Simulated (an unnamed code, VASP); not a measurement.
## Zr3Si: VASP beside the unnamed code

INCAR

```
  PREC = Accurate
  ENCUT = 500
  EDIFF = 1E-7
  ISMEAR = 0
  SIGMA = 0.1
  LREAL = False
  LASPH = True
  NELM = 120
  ALGO = Normal
  ISIF = 3
  LWAVE = False
  LCHARG = False
  GGA = PE
  IBRION = 2
  NSW = 90
  EDIFFG = -0.04
  GGA_COMPAT = False
  NELMIN = 4
```

The input KPOINTS:

```
Automatic mesh
0
Gamma
  6 6 6
```

Contents of POSCAR:

```
Zr3Si
1.0
    0.0000000000      3.2261721400      3.2261721400
    3.2261721400      0.0000000000      3.2261721400
    3.2261721400      3.2261721400      0.0000000000
Zr Si
3 1
Direct
    0.5000000000      0.5000000000      0.5000000000
    0.7500000000      0.7500000000      0.7500000000
    0.2500000000      0.2500000000      0.2500000000
    0.0000000000      0.0000000000      0.0000000000
```

Input for the unnamed code:

```yaml
crystal:
  lattice:
    - [0.0, 3.22617214, 3.22617214]
    - [3.22617214, 0.0, 3.22617214]
    - [3.22617214, 3.22617214, 0.0]
  atoms:
    - { symbol: Zr, position: [0.5, 0.5, 0.5] }
    - { symbol: Zr, position: [0.75, 0.75, 0.75] }
    - { symbol: Zr, position: [0.25, 0.25, 0.25] }
    - { symbol: Si, position: [0.0, 0.0, 0.0] }
basis:
  ecutwfc: 420
kpoints:
  mp_grid: { grid: [6, 6, 6] }
hamiltonian:
  xc: pbe
scf:
  occupations: { method: gaussian, width: 0.1 }
  lower_state_search: "off"
output:
  forces: true
  stress: true
  eigenvalues: true
relax:
  adjacent_minimum: "off"
  f_tol: 0.04
  max_steps: 70
  cell: { stress_tol: 0.4 }
```

Alike in both runs: task relaxation of cell and atoms; functional PBE; k mesh 6 × 6 × 6; occupations gaussian, width 0.1 eV; no spin polarisation.

|  | VASP | unnamed code |
| --- | --- | --- |
| version | VASP 6.6.1 | unnamed code |
| potentials or method | VASP PAW PBE potentials, release 64 (Zr_sv, Si) | scalar-relativistic, plane waves, PAW |
| plane-wave cutoff (eV) | 500 | 420 |
| valence electrons in the cell | 40 | 40 |

|  | VASP | unnamed code | unnamed code less VASP |
| --- | --- | --- | --- |
| gap on the k mesh at the Fermi level, each at its own relaxed structure (eV) | none | none | - |
| relaxed volume (Å³/atom) | 19.91 | 19.86 | -0.050 |
| relaxed length of the cell vector where the two differ most in proportion (Å) | 4.829 | 4.825 | -0.0041 |

A gap of «none» marks a metal or a gap that the smearing closes.

Noted on VASP's run: the volume moved by over 15 %.

Run times:

- unnamed code: 23 s of wall time on 1 thread of an Intel Xeon at 2.5 GHz (Skylake/Cascade Lake), started by `dft run input.yaml --threads 1 --pin off --max-ram 2560MiB --backend cpu --events-out ev --progress --plain --runs-dir out`.

Each run was timed once on a host shared with other jobs, which can slow it. The unnamed code's time covers its whole relaxation, of 5 steps. The unnamed code was a development build. These times show the scale of the cost.
